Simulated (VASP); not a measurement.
Wanted: the native input for a VASP 6.6.1 run.

| Property | Result |
| --- | --- |
| Task | single point |
| Functional | PBE |
| Potentials or basis | VASP PAW PBE potentials, release 64 (Cr_pv, Ni) |
| Cutoff | 520 eV |
| k mesh | 10 × 10 × 10 |
| Occupations | gaussian, width 0.1 eV |
| Spin | no spin polarisation |
| Dipole correction | no |
| Further INCAR settings | ALGO = Fast; EDIFF = 1e-07; NBANDS = 43 |

The structure of Cr2Ni lies in POSCAR:

```
Cr2Ni
1.0
    0.0000000000      3.2797625311      3.2797625311
    3.2797625311      0.0000000000      3.2797625311
    3.2797625311      3.2797625311      0.0000000000
Cr Ni
4 2
Direct
    0.1250000000      0.1250000000      0.1250000000
    0.6250000000      0.1250000000      0.1250000000
    0.1250000000      0.1250000000      0.6250000000
    0.1250000000      0.6250000000      0.1250000000
    0.5000000000      0.5000000000      0.5000000000
    0.7500000000      0.7500000000      0.7500000000
```

The input as run:

INCAR

```
SYSTEM = Cr2Ni
  PREC = Accurate
  ENCUT = 520
  EDIFF = 1E-7
  ISMEAR = 0
  SIGMA = 0.1
  LREAL = .FALSE.
  LASPH = .TRUE.
  NELM = 100
  ALGO = Fast
  ISIF = 2
  LWAVE = .FALSE.
  LCHARG = .FALSE.
  GGA = PE
  NBANDS = 43
```

KPOINTS

```
Automatic mesh
0
G
  10 10 10
  0 0 0
```

Potentials or basis: VASP PAW PBE potentials, release 64 (Cr_pv, Ni).

Run with:

```sh
$ cat potpaw_PBE.64/Cr_pv/POTCAR potpaw_PBE.64/Ni/POTCAR > POTCAR
$ mpirun -np 1 vasp_std > vasp.out
```

Results of the run:

| Item | Value |
| --- | --- |
| Pressure | 0.1 GPa |
| Band gap on the k mesh | zero (band 34 reaches 11.21 eV, above the bottom of band 35 at 9.69 eV) |

Caveat: the run has no spin polarisation.

Wall time 7.8 min on 1 thread of Intel(R) Xeon(R) Platinum 8375C CPU @ 2.90GHz (Ice Lake), on a shared host, peak memory 0.27 GiB.
